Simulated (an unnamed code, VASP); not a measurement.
## Two plane-wave programs on Li2S

INCAR

```
PREC = Accurate ; ENCUT = 750
EDIFF = 1E-7 ; ISMEAR = -1
SIGMA = 0.05 ; LREAL = False
LASPH = True ; NELM = 120
ALGO = Normal ; ISIF = 3
LWAVE = False ; LCHARG = False
GGA = PS ; IBRION = 2
NSW = 100 ; EDIFFG = -0.002
GGA_COMPAT = False ; NELMIN = 4
```

The input KPOINTS:

```
Automatic mesh
0
Gamma
  12 12 12
```

File POSCAR:

```
Li2S
1.0
    0.0000000000      2.8445000000      2.8445000000
    2.8445000000      0.0000000000      2.8445000000
    2.8445000000      2.8445000000      0.0000000000
Li S
2 1
Direct
    0.2500000000      0.2500000000      0.2500000000
    0.7500000000      0.7500000000      0.7500000000
    0.0000000000      0.0000000000      0.0000000000
```

Input for the unnamed code:

```yaml
crystal:
  lattice:
    - [0.0, 2.8445, 2.8445]
    - [2.8445, 0.0, 2.8445]
    - [2.8445, 2.8445, 0.0]
  atoms:
    - { symbol: Li, position: [0.25, 0.25, 0.25] }
    - { symbol: Li, position: [0.75, 0.75, 0.75] }
    - { symbol: S, position: [0.0, 0.0, 0.0] }
kpoints:
  mp_grid: { grid: [12, 12, 12] }
scf:
  occupations: { method: fermi_dirac, width: 0.05 }
hamiltonian:
  xc: pbesol
  pseudopotentials: { kind: paw }
relax:
  f_tol: 0.002
  max_steps: 80
  cell: {}
output:
  forces: true
  stress: true
  write_density: true
  write_potential: true
  elf: true
  volumetric_format: npy
```

Alike in both runs: task relaxation of cell and atoms; functional PBEsol; k mesh 12 × 12 × 12; occupations fermi-dirac, width 0.05 eV; no spin polarisation.

```csv
,VASP,unnamed code
version,VASP 6.6.1,unnamed code
potentials or method,"VASP PAW PBE potentials, release 64 (Li_sv, S)","PAW with the unnamed code's default frozen-core files, scalar-relativistic"
plane-wave cutoff (eV),750,420
valence electrons in the cell,12,12
```

|  | VASP | unnamed code | unnamed code less VASP |
| --- | --- | --- | --- |
| gap on the k mesh at the Fermi level, each at its own relaxed structure (eV) | 3.20 | 3.20 | -0.001 |
| relaxed volume (Å³/atom) | 15.06 | 15.07 | +0.006 |
| relaxed length of the cell vector where the two differ most in proportion (Å) | 3.998 | 3.998 | +0.0005 |

VASP's potentials were made for PBE, not for PBEsol.

Cost of the runs:

- unnamed code: 4.9 s of wall time on 1 thread of an Intel Xeon Platinum 8488C (Sapphire Rapids), started by `dft run input.yaml --threads 1 --pin off --max-ram 3072MiB --backend cpu --events-out ev --progress --plain --runs-dir out`.

Each run was timed once on a shared host, so it is rough. The unnamed code's time covers its whole relaxation, of 4 steps. The unnamed code was a development build. These times show the scale of the cost.
